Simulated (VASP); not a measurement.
# In3As (P4/mmm) in VASP: further runs

In3As is run at these levels: PBEsol+D3(BJ); tasks: single point.

All numbers are computed with VASP 6.6.1; they aren't measurements. Logs are shortened: lines on timing, memory, paths and dates and some standing lists are left out, and cuts for length are marked.

## (1) The cell of the first run

It takes space group P4/mmm (No. 123, tetragonal). Conventional cell: a = 4.502 Å, b = 4.502 Å, c = 4.547 Å, α = 90.00°, β = 90.00°, γ = 90.00°. In (site symmetry mmm) has 8 In at 3.18 to 3.20 Å and 4 As at 3.20 Å within 4.2 Å. Within 4.2 Å of In (site symmetry 4/mmm) lie 4 As at 3.18 Å and 8 In at 3.20 Å. As (site symmetry 4/mmm) has 12 In at 3.18 to 3.20 Å within 4.2 Å.

## (2) Single point, PBEsol+D3(BJ) (strain +0.0100 x Voigt [0, 1, 0, 0, 0, 0])

INCAR reads:

```
SYSTEM = In3As
ALGO     = Fast           ! electronic algorithm
EDIFF    = 1E-6           ! SCF threshold, eV
ENCUT    = 520            ! plane-wave cutoff, eV
GGA      = PS             ! functional
ISIF     = 2              ! what is computed and relaxed
ISMEAR   = 0              ! smearing method
IVDW     = 12             ! dispersion correction
LASPH    = .TRUE.         ! aspherical terms in the spheres
LCHARG   = .TRUE.         ! write CHGCAR
LELF     = .TRUE.         ! ELF
LREAL    = .FALSE.        ! projectors in reciprocal space
LVHAR    = .TRUE.       
LWAVE    = .FALSE.        ! write WAVECAR
NBANDS   = 30             ! bands
NELM     = 100            ! most SCF steps
PREC     = Accurate       ! precision mode
SIGMA    = 0.15           ! smearing width, eV
```

KPOINTS reads:

```
k-points
0
G
  10 10 10
  0 0 0
```

POSCAR reads:

```
In3As
1.0
    4.5024438172      0.0000000000      0.0000000000
    0.0000000000      4.5474682554      0.0000000000
    0.0000000000      0.0000000000      4.5024438172
In As
3 1
Direct
    0.0000000000      0.5000000000      0.5000000000
    0.5000000000      0.0000000000      0.5000000000
    0.5000000000      0.5000000000      0.0000000000
    0.0000000000      0.0000000000      0.0000000000
```

Potentials or basis: VASP PAW PBE potentials, release 64 (In_d, As).

The run is started by

```
$ cat potpaw_PBE.64/In_d/POTCAR potpaw_PBE.64/As/POTCAR > POTCAR
$ mpirun -np 1 vasp_std > vasp.out
```

OUTCAR:

```text
SYSTEM = In3As
   EDIFF = 1E-6
   ENCUT = 520
   GGA = PS
   ISIF = 2
   ISMEAR = 0
   IVDW = 12
   LASPH = .TRUE.
   LREAL = .FALSE.
   NELM = 100
   PREC = Accurate
 IVDW          = 12

 ion  position               nearest neighbor table
   1  0.000  0.500  0.500-   3 3.18   3 3.18   3 3.18   3 3.18   4 3.20   2 3.20   4 3.20   4 3.20
                             2 3.20   4 3.20   2 3.20   2 3.20
   2  0.500  0.000  0.500-   4 3.18   4 3.18   4 3.18   4 3.18   3 3.20   1 3.20   3 3.20   3 3.20
                             1 3.20   1 3.20   3 3.20   1 3.20
   3  0.500  0.500  0.000-   1 3.18   1 3.18   1 3.18   1 3.18   2 3.20   2 3.20   4 3.20   2 3.20
                             4 3.20   4 3.20   2 3.20   4 3.20
   4  0.000  0.000  0.000-   2 3.18   2 3.18   2 3.18   2 3.18   1 3.20   1 3.20   3 3.20   1 3.20
                             3 3.20   3 3.20   1 3.20   3 3.20

  LATTYP: Found a simple tetragonal cell.
 ALAT       =     4.5024438172
 C/A-ratio  =     1.0100000000

  Lattice vectors:

 A1 = (  -4.5024438172,   0.0000000000,   0.0000000000)
 A2 = (   0.0000000000,   0.0000000000,   4.5024438172)
 A3 = (   0.0000000000,   4.5474682554,   0.0000000000)

Analysis of symmetry for initial positions (statically):
=====================================================================
 Subroutine PRICEL returns:
 Original cell was already a primitive cell.

 Routine SETGRP: Setting up the symmetry group for a
 simple tetragonal supercell.

 Subroutine GETGRP returns: Found 16 space group operations
 (whereof 16 operations were pure point group operations)
 out of a pool of 16 trial point group operations.

The static configuration has the point symmetry D_4h.

Analysis of symmetry for dynamics (positions and initial velocities):
=====================================================================
 Subroutine PRICEL returns:
 Original cell was already a primitive cell.

 Routine SETGRP: Setting up the symmetry group for a
 simple tetragonal supercell.

 Subroutine GETGRP returns: Found 16 space group operations
 (whereof 16 operations were pure point group operations)
 out of a pool of 16 trial point group operations.

The dynamic configuration has the point symmetry D_4h.

 Subroutine INISYM returns: Found 16 space group operations
 (whereof 16 operations are pure point group operations),
 and found     1 'primitive' translations

----------------------------------------------------------------------------------------

                                     Primitive cell

  volume of cell :      92.1863

  direct lattice vectors                    reciprocal lattice vectors
     4.502443817  0.000000000  0.000000000     0.222101605  0.000000000  0.000000000
     0.000000000  4.547468255  0.000000000     0.000000000  0.219902580  0.000000000
     0.000000000  0.000000000  4.502443817     0.000000000  0.000000000  0.222101605

  length of vectors
     4.502443817  4.547468255  4.502443817     0.222101605  0.219902580  0.222101605

  position of ions in fractional coordinates (direct lattice)
     0.000000000  0.500000000  0.500000000
     0.500000000  0.000000000  0.500000000
     0.500000000  0.500000000  0.000000000
     0.000000000  0.000000000  0.000000000

  ion indices of the primitive-cell ions
   primitive index   ion index
                 1           1
                 2           2
                 3           3
                 4           4

----------------------------------------------------------------------------------------

 KPOINTS: k-points

Automatic generation of k-mesh.
 Grid dimensions read from file:
 generate k-points for:   10   10   10

 Generating k-lattice:

  Cartesian coordinates                     Fractional coordinates (reciprocal lattice)
     0.022210161  0.000000000  0.000000000     0.100000000  0.000000000  0.000000000
     0.000000000  0.021990258  0.000000000     0.000000000  0.100000000  0.000000000
     0.000000000  0.000000000  0.022210161     0.000000000  0.000000000  0.100000000

  Length of vectors
     0.022210161  0.021990258  0.022210161

  Shift w.r.t. Gamma in fractional coordinates (k-lattice)
     0.000000000  0.000000000  0.000000000

 Subroutine IBZKPT returns following result:
 ===========================================

 Found    126 irreducible k-points:

 Following reciprocal coordinates:
            Coordinates               Weight
  0.000000  0.000000  0.000000      1.000000
  0.100000  0.000000  0.000000      4.000000
  0.200000  0.000000  0.000000      4.000000
  0.300000  0.000000  0.000000      4.000000
  0.400000  0.000000  0.000000      4.000000
  0.500000  0.000000  0.000000      2.000000
[... 16 lines left out ...]
  0.400000  0.300000  0.000000      8.000000
  0.500000  0.300000  0.000000      4.000000
 [... further k-points ...]
   k-points           NKPTS =    126   k-points in BZ     NKDIM =    126   number of bands    NBANDS=     30
[... 55 lines left out ...]
   NGX = 17   NGY = 17   NGZ = 17

 number of electron      44.0000037 magnetization

 Free energy of the ion-electron system (eV)
  ---------------------------------------------------
  ext. energy  EPLUGINS =         0.00000000
  ---------------------------------------------------
  free energy    TOTEN  =       -13.73561567 eV

  energy without entropy =      -13.70907336  energy(sigma->0) =      -13.72234452

 E-fermi :   7.6804     XC(G=0): -10.7663

 val. band max:        7.6687293184   @ k =   0.3000   0.1000   0.3000
 cond. band min:       7.6884353443   @ k =   0.2000   0.1000   0.2000
 fundamental gap:      0.0197060259
 Fermi energy:         7.6803503863

 k-point     1 :       0.0000    0.0000    0.0000
  band No.  band energies     occupation
      1      -7.1540      2.00000
      2      -7.1266      2.00000
      3      -7.1152      2.00000
      4      -7.1152      2.00000
      5      -6.9180      2.00000
      6      -6.9069      2.00000
[... 22 lines left out ...]
     29      13.9800      0.00000
     30      15.1015      0.00000

 k-point     2 :       0.1000    0.0000    0.0000
  band No.  band energies     occupation
      1      -7.1402      2.00000
      2      -7.1122      2.00000
      3      -7.1121      2.00000
      4      -7.1012      2.00000
      5      -6.9109      2.00000
      6      -6.9012      2.00000
[... 22 lines left out ...]
     29      14.3011      0.00000
     30      15.1438      0.00000

 k-point     3 :       0.2000    0.0000    0.0000
  band No.  band energies     occupation
      1      -7.1042      2.00000
      2      -7.1011      2.00000
      3      -7.0696      2.00000
      4      -7.0603      2.00000
      5      -6.9019      2.00000
      6      -6.8744      2.00000
[... 22 lines left out ...]
     29      14.8862      0.00000
     30      15.2672      0.00000

 k-point     4 :       0.3000    0.0000    0.0000
  band No.  band energies     occupation
      1      -7.0938      2.00000
      2      -7.0444      2.00000
      3      -7.0024      2.00000
      4      -6.9957      2.00000
      5      -6.8922      2.00000
      6      -6.8314      2.00000
[... 22 lines left out ...]
     29      15.3852      0.00000
     30      15.4608      0.00000

 k-point     5 :       0.4000    0.0000    0.0000
  band No.  band energies     occupation
      1      -7.0849      2.00000
      2      -6.9864      2.00000
      3      -6.9175      2.00000
      4      -6.9144      2.00000
      5      -6.8788      2.00000
      6      -6.7856      2.00000
[... 22 lines left out ...]
     29      14.7390      0.00000
     30      14.7666      0.00000
[... 526 lines left out ...]
     29      13.5374      0.00000
     30      14.0424      0.00000

 k-point    22 :       0.3000    0.3000    0.0000
  band No.  band energies     occupation
      1      -7.0160      2.00000
      2      -7.0065      2.00000
      3      -6.9448      2.00000
      4      -6.9148      2.00000
      5      -6.8662      2.00000
      6      -6.7958      2.00000
[... 22 lines left out ...]
     29      12.7889      0.00000
     30      13.0006      0.00000

 k-point    23 :       0.4000    0.3000    0.0000
  band No.  band energies     occupation
      1      -6.9873      2.00000
      2      -6.9723      2.00000
      3      -6.8874      2.00000
      4      -6.8839      2.00000
      5      -6.8581      2.00000
      6      -6.8137      2.00000
[... 22 lines left out ...]
     29      12.6816      0.00000
     30      13.6472      0.00000

 k-point    24 :       0.5000    0.3000    0.0000
  band No.  band energies     occupation
      1      -6.9782      2.00000
      2      -6.9359      2.00000
      3      -6.9199      2.00000
      4      -6.8496      2.00000
      5      -6.8286      2.00000
      6      -6.7813      2.00000
[... 22 lines left out ...]
     29      12.4613      0.00000
     30      15.2551      0.00000

 [... further k-points ...]

------------------------ aborting loop because EDIFF is reached ----------------------------------------

 Edisp (eV)   -1.57026

 E8    (eV) :    -1.1089

  FORCE on cell =-STRESS in cart. coord.  units (eV):
  Direction    XX          YY          ZZ          XY          YZ          ZX
  --------------------------------------------------------------------------------------
  -------------------------------------------------------------------------------------
  Total      -0.37284    -0.30840    -0.37284     0.00000     0.00000     0.00000
  in kB      -6.47989    -5.35993    -6.47989     0.00000     0.00000     0.00000
  external pressure =       -6.11 kB  Pullay stress =        0.00 kB

 VOLUME and BASIS-vectors are now :
 -----------------------------------------------------------------------------
  energy-cutoff  :      520.00
  volume of cell :       92.19
      direct lattice vectors                 reciprocal lattice vectors
     4.502443817  0.000000000  0.000000000     0.222101605  0.000000000  0.000000000
     0.000000000  4.547468255  0.000000000     0.000000000  0.219902580  0.000000000
     0.000000000  0.000000000  4.502443817     0.000000000  0.000000000  0.222101605

 POSITION                                       TOTAL-FORCE (eV/Angst)
 -----------------------------------------------------------------------------------
      0.00000      2.27373      2.25122         0.000000      0.000000      0.000000
      2.25122      0.00000      2.25122         0.000000      0.000000      0.000000
      2.25122      2.27373      0.00000         0.000000      0.000000      0.000000
      0.00000      0.00000      0.00000         0.000000      0.000000      0.000000
 -----------------------------------------------------------------------------------
    total drift:                                0.000000      0.000000      0.000000

  FREE ENERGIE OF THE ION-ELECTRON SYSTEM (eV)
  ---------------------------------------------------
  free  energy   TOTEN  =       -15.3058787598 eV

  energy  without entropy=      -15.2793364556  energy(sigma->0) =      -15.29260761
```

Run time: 3.3 min. Hardware: 1 thread of Intel Xeon 6975P-C (Granite Rapids), shared host; peak memory 0.43 GiB.

What came out:

- Free energy: -15.3059 eV
- Pressure: -0.6 GPa
- Band gap on the k mesh: zero (bands 22 and 23 overlap by 4.51 eV)
- Dispersion energy per atom: -0.393 eV

Stress tensor (GPa, compression positive):
```
-0.65  0.00  0.00
 0.00 -0.54  0.00
 0.00  0.00 -0.65
```

Caveat: the cell differs from its parent crystal (strain +0.0100 x Voigt [0, 1, 0, 0, 0, 0]); the PAW data sets were made with another functional, which shifts forces and pressure a little; spin-orbit coupling is left out, which moves the levels of the heavy elements.

## (3) Single point, PBEsol+D3(BJ) (strain +0.0200 x Voigt [0, 1, 0, 0, 0, 0])

INCAR reads:

```
SYSTEM = In3As
PREC = Accurate ; ENCUT = 520
EDIFF = 1E-6 ; ISMEAR = 0
SIGMA = 0.15 ; LREAL = .FALSE.
LASPH = .TRUE. ; NELM = 80
ALGO = Fast ; ISIF = 2
LWAVE = .FALSE. ; LCHARG = .FALSE.
GGA = PS ; IVDW = 12
NBANDS = 30
```

KPOINTS reads:

```
Automatic mesh
0
G
  10 10 10
  0 0 0
```

POSCAR, as its differences from that of step 2:

```diff
@@ -3,3 +3,3 @@
     4.5024438172      0.0000000000      0.0000000000
-    0.0000000000      4.5474682554      0.0000000000
+    0.0000000000      4.5924926935      0.0000000000
     0.0000000000      0.0000000000      4.5024438172
```

Potentials or basis: VASP PAW PBE potentials, release 64 (In_d, As).

The run is started by

```
$ cat potpaw_PBE.64/In_d/POTCAR potpaw_PBE.64/As/POTCAR > POTCAR
$ mpirun -np 1 vasp_std > vasp.out
```

Run time: 3.1 min. Hardware: 1 thread of Intel Xeon 6975P-C (Granite Rapids), shared host; peak memory 0.43 GiB.

Results (log left out):

- Free energy: -15.3019 eV
- Pressure: -1.2 GPa
- Band gap on the k mesh: zero (bands 22 and 23 overlap by 4.47 eV)
- Dispersion energy per atom: -0.389 eV

Stress tensor (GPa, compression positive):
```
-1.25  0.00  0.00
 0.00 -1.12  0.00
 0.00  0.00 -1.25
```

Levels at points of the mesh, in eV from the Fermi level:
```csv
k point,band 18,band 19,band 20,band 21,band 22,band 23,band 24,band 25,band 26,band 27
"(0.00, 0.00, 0.00)",-3.41,-3.23,-3.23,-1.94,-1.68,2.11,2.14,2.14,4.67,4.75
"(0.50, 0.00, 0.00)",-4.42,-1.93,-1.77,-1.04,-0.36,-0.13,-0.06,1.23,4.88,4.93
"(0.00, 0.50, 0.00)",-4.34,-1.86,-1.86,-0.87,-0.23,-0.23,-0.01,1.35,5.00,5.08
"(0.50, 0.50, 0.00)",-6.39,-6.28,-0.90,-0.44,0.63,0.67,1.91,1.92,2.03,2.22
"(0.50, 0.00, 0.50)",-6.32,-6.20,-0.98,-0.65,0.42,0.42,1.72,1.76,1.76,2.07
"(0.50, 0.50, 0.50)",-4.51,-4.49,-4.35,-4.35,-4.35,-3.81,4.88,5.17,5.17,9.15
```

Caveat: the cell differs from its parent crystal (strain +0.0200 x Voigt [0, 1, 0, 0, 0, 0]); the PAW data sets were made with another functional, which shifts forces and pressure a little; spin-orbit coupling is left out, which moves the levels of the heavy elements.

## (4) Single point, PBEsol+D3(BJ) (strain +0.0300 x Voigt [0, 1, 0, 0, 0, 0])

INCAR reads:

```
  PREC = Accurate
  ENCUT = 520
  EDIFF = 1E-6
  ISMEAR = 0
  SIGMA = 0.15
  LREAL = False
  LASPH = True
  NELM = 100
  ALGO = Fast
  ISIF = 2
  LWAVE = False
  LCHARG = True
  GGA = PS
  IVDW = 12
  LELF = True
  LVHAR = True
  NBANDS = 30
```

KPOINTS reads:

```
Automatic mesh
0
Gamma
  10 10 10
```

POSCAR, as its differences from that of step 3:

```diff
@@ -3,3 +3,3 @@
     4.5024438172      0.0000000000      0.0000000000
-    0.0000000000      4.5924926935      0.0000000000
+    0.0000000000      4.6375171317      0.0000000000
     0.0000000000      0.0000000000      4.5024438172
```

The run is started by

```
$ cat potpaw_PBE.64/In_d/POTCAR potpaw_PBE.64/As/POTCAR > POTCAR
$ mpirun -np 1 vasp_std > vasp.out
```

Run time: 3.2 min. Hardware: 1 thread of Intel Xeon 6975P-C (Granite Rapids), shared host; peak memory 0.43 GiB.

Results (log left out):

* Free energy: -15.2948 eV
* Pressure: -1.7 GPa
* Band gap on the k mesh: zero (bands 22 and 23 overlap by 4.44 eV)
* Dispersion energy per atom: -0.385 eV

Stress tensor (GPa, compression positive):
```
-1.75  0.00  0.00
 0.00 -1.61  0.00
 0.00  0.00 -1.75
```

Levels at points of the mesh, in eV from the Fermi level:
```tsv
k point	band 20	band 21	band 22	band 23	band 24	band 25
(0.00, 0.00, 0.00)	-3.15	-2.01	-1.63	2.09	2.13	2.13
(0.50, 0.00, 0.00)	-1.71	-1.13	-0.39	-0.06	-0.03	1.24
(0.00, 0.50, 0.00)	-1.83	-0.86	-0.20	-0.20	0.02	1.41
(0.50, 0.50, 0.00)	-0.87	-0.40	0.63	0.71	1.94	1.96
(0.50, 0.00, 0.50)	-0.99	-0.71	0.32	0.32	1.60	1.73
(0.50, 0.50, 0.50)	-4.34	-4.33	-4.33	-3.76	4.73	5.16
```

Caveat: the cell differs from its parent crystal (strain +0.0300 x Voigt [0, 1, 0, 0, 0, 0]); the PAW data sets were made with another functional, which shifts forces and pressure a little; spin-orbit coupling is left out, which moves the levels of the heavy elements.

## (5) Single point, PBEsol+D3(BJ) (strain +0.0350 x Voigt [0, 1, 0, 0, 0, 0])

INCAR reads:

```
SYSTEM = In3As
ALGO = Fast
EDIFF = 1E-6
ENCUT = 520
GGA = PS
ISIF = 2
ISMEAR = 0
IVDW = 12
LASPH = .True.
LCHARG = .False.
LREAL = .False.
LWAVE = .False.
NBANDS = 30
NELM = 60
PREC = Accurate
SIGMA = 0.15
```

KPOINTS reads:

```
k-points
0
Gamma
  10 10 10
  0 0 0
```

POSCAR, as its differences from that of step 4:

```diff
@@ -3,3 +3,3 @@
     4.5024438172      0.0000000000      0.0000000000
-    0.0000000000      4.6375171317      0.0000000000
+    0.0000000000      4.6600293508      0.0000000000
     0.0000000000      0.0000000000      4.5024438172
```

The run is started by

```
$ cat potpaw_PBE.64/In_d/POTCAR potpaw_PBE.64/As/POTCAR > POTCAR
$ mpirun -np 1 vasp_std > vasp.out
```

Wall time 3.1 min (1 thread of Intel Xeon 6975P-C (Granite Rapids), shared host); peak memory 0.43 GiB.

The run converged. Its results:

```yaml
Free_energy: -15.2903 eV
Pressure: -1.9 GPa
Band_gap_on_the_k_mesh: zero (bands 22 and 23 overlap by 4.42 eV)
Dispersion_energy_per_atom: -0.383 eV
```

Stress tensor (GPa, compression positive):
```
-1.99  0.00  0.00
 0.00 -1.83  0.00
 0.00  0.00 -1.99
```

Levels at points of the mesh, in eV from the Fermi level:
```tsv
k point	band 20	band 21	band 22	band 23	band 24	band 25
(0.00, 0.00, 0.00)	-3.12	-2.04	-1.60	2.08	2.12	2.12
(0.50, 0.00, 0.00)	-1.67	-1.17	-0.41	-0.02	-0.02	1.24
(0.00, 0.50, 0.00)	-1.81	-0.85	-0.19	-0.19	0.04	1.44
(0.50, 0.50, 0.00)	-0.85	-0.38	0.63	0.72	1.95	1.98
(0.50, 0.00, 0.50)	-0.99	-0.74	0.28	0.28	1.54	1.71
(0.50, 0.50, 0.50)	-4.33	-4.32	-4.32	-3.73	4.66	5.16
```

Caveat: the cell differs from its parent crystal (strain +0.0350 x Voigt [0, 1, 0, 0, 0, 0]); the PAW data sets were made with another functional, which shifts forces and pressure a little; spin-orbit coupling is left out, which moves the levels of the heavy elements.

## (6) The runs side by side

```tsv
cell	gap on the mesh (eV)	pressure (GPa)
a = 4.502, b = 4.547 Å, 4 atoms	none	-0.6
a = 4.502, b = 4.592 Å, 4 atoms	none	-1.2
a = 4.502, b = 4.638 Å, 4 atoms	none	-1.7
a = 4.502, b = 4.660 Å, 4 atoms	none	-1.9
```

Alike in all rows: task single point; level PBEsol+D3(BJ); potentials or basis VASP PAW PBE potentials, release 64 (In_d, As); no spin polarisation; k mesh 10 × 10 × 10; cutoff (eV) 520; smearing gaussian 0.15 eV.

Caveats: the PAW data sets were made with another functional, which shifts forces and pressure a little; spin-orbit coupling is left out, which moves the levels of the heavy elements.

Absolute energies hang on the potentials; compare differences alone.
